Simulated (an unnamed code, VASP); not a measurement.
**Two plane-wave programs on Ca**

INCAR

```
SYSTEM = Ca
ALGO = Normal
EDIFF = 1E-6
ENCUT = 520
GGA = CA
ISIF = 2
ISMEAR = 0
LASPH = .TRUE.
LCHARG = .FALSE.
LREAL = .FALSE.
LWAVE = .FALSE.
NBANDS = 11
NELM = 60
PREC = Accurate
SIGMA = 0.15
```

The input KPOINTS:

```
k-points
0
G
  14 14 14
  0 0 0
```

Contents of POSCAR:

```
Ca
1.0
    0.0000000000      2.7942000000      2.7942000000
    2.6824320000      0.0000000000      2.7942000000
    2.6824320000      2.7942000000      0.0000000000
Ca
1
Direct
    0.0000000000      0.0000000000      0.0000000000
```

Input for the unnamed code:

```yaml
crystal:
  lattice:
    - [0.0, 2.7942, 2.7942]
    - [2.682432, 0.0, 2.7942]
    - [2.682432, 2.7942, 0.0]
  atoms:
    - { symbol: Ca, position: [0.0, 0.0, 0.0] }
basis:
  ecutwfc: 420
kpoints:
  mp_grid: { grid: [14, 14, 14] }
hamiltonian:
  xc: lda
scf:
  occupations: { method: gaussian, width: 0.15 }
output:
  forces: true
  stress: true
  eigenvalues: true
```

Change from the starting cell: strain -0.0400 x Voigt [1, 0, 0, 0, 0, 0], atoms carried along.

Alike in both runs: task single point; functional LDA; k mesh 14 × 14 × 14; occupations gaussian, width 0.15 eV; no spin polarisation.

```csv
,VASP,unnamed code
version,VASP 6.6.1,unnamed code
potentials or method,"VASP PAW LDA potentials, release 64 (Ca_sv)","scalar-relativistic, plane waves, PAW"
plane-wave cutoff (eV),520,420
valence electrons in the cell,10,10
```

|  | VASP | unnamed code | unnamed code less VASP |
| --- | --- | --- | --- |
| gap on the k mesh at the Fermi level (eV) | none | none | - |
| pressure (GPa) | -1.6 | -1.6 | +0.01 |
| traceless stress, the component that is largest in VASP (GPa) | 0.16 | 0.16 | +0.001 |

LDA's correlation is that of Perdew and Zunger in VASP and of Perdew and Wang (1992) in the unnamed code. A gap of «none» marks a metal or a gap that the smearing closes.

Time and hardware:

- unnamed code: 4.7 s of wall time on 1 thread (processor not recorded), started by `dft run input.yaml --threads 1 --pin off --max-ram 1228MiB --backend cpu --events-out ev --progress --plain --runs-dir out`.

Each run was timed once on a shared host, so it is rough. A run may also have computed things that aren't shown. The unnamed code was a development build.
